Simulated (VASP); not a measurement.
Input of a VASP 6.6.1 run:

File INCAR:

```
SYSTEM = P
PREC = Accurate ; ENCUT = 600
EDIFF = 1E-6 ; ISMEAR = 0
SIGMA = 0.1 ; LREAL = .False.
LASPH = .True. ; NELM = 60
ALGO = Normal ; ISIF = 3
LWAVE = .False. ; LCHARG = .False.
GGA = PE ; IBRION = 2
NSW = 90 ; EDIFFG = -0.04
```

Contents of KPOINTS:

```
Automatic mesh
0
Gamma
  6 4 4
  0 0 0
```

The input POSCAR:

```
P
1.0
    3.2559551400      0.0000000000      0.0000000000
    0.0000000000      5.5924485100      0.0000000000
    0.0000000000      0.0000000000      5.8951385800
P
8
Direct
    0.1439704100      0.5629558500      0.1590805600
    0.1439704100      0.9370441500      0.6590805600
    0.6439704100      0.0629558500      0.8409194400
    0.3560295900      0.9370441500      0.1590805600
    0.8560295900      0.0629558500      0.3409194400
    0.8560295900      0.4370441500      0.8409194400
    0.6439704100      0.4370441500      0.3409194400
    0.3560295900      0.5629558500      0.6590805600
```

Potentials or basis: VASP PAW PBE potentials, release 64 (P).

Launch:

```console
$ cat potpaw_PBE.64/P/POTCAR > POTCAR
$ mpirun -np 1 vasp_std > vasp.out
```

Problem. Estimate the band gap on the k mesh.

Solution. Zero (bands 20 and 21 overlap by 1.09 eV).

Problem. Predict the relaxed cell.

Solution. a = 3.414 Å, b = 5.188 Å, c = 7.897 Å, α = 90.00°, β = 90.00°, γ = 90.00°.

Problem. What does it give for the relaxed volume?

Solution. 17.48 Å³/atom.

Stress tensor (GPa, compression positive):
```
0.15 0.00 0.00
0.00 0.04 0.00
0.00 0.00 0.30
```

Caveat: the volume moved by over 15 % at a fixed basis, so the end points are rough.

Run time: the PBE cell relaxation behind this (8 atoms in its input) took 41 min of wall time on one MPI rank of Intel Xeon Platinum 8259CL (Skylake/Cascade Lake). The host was shared, so the time is rough.
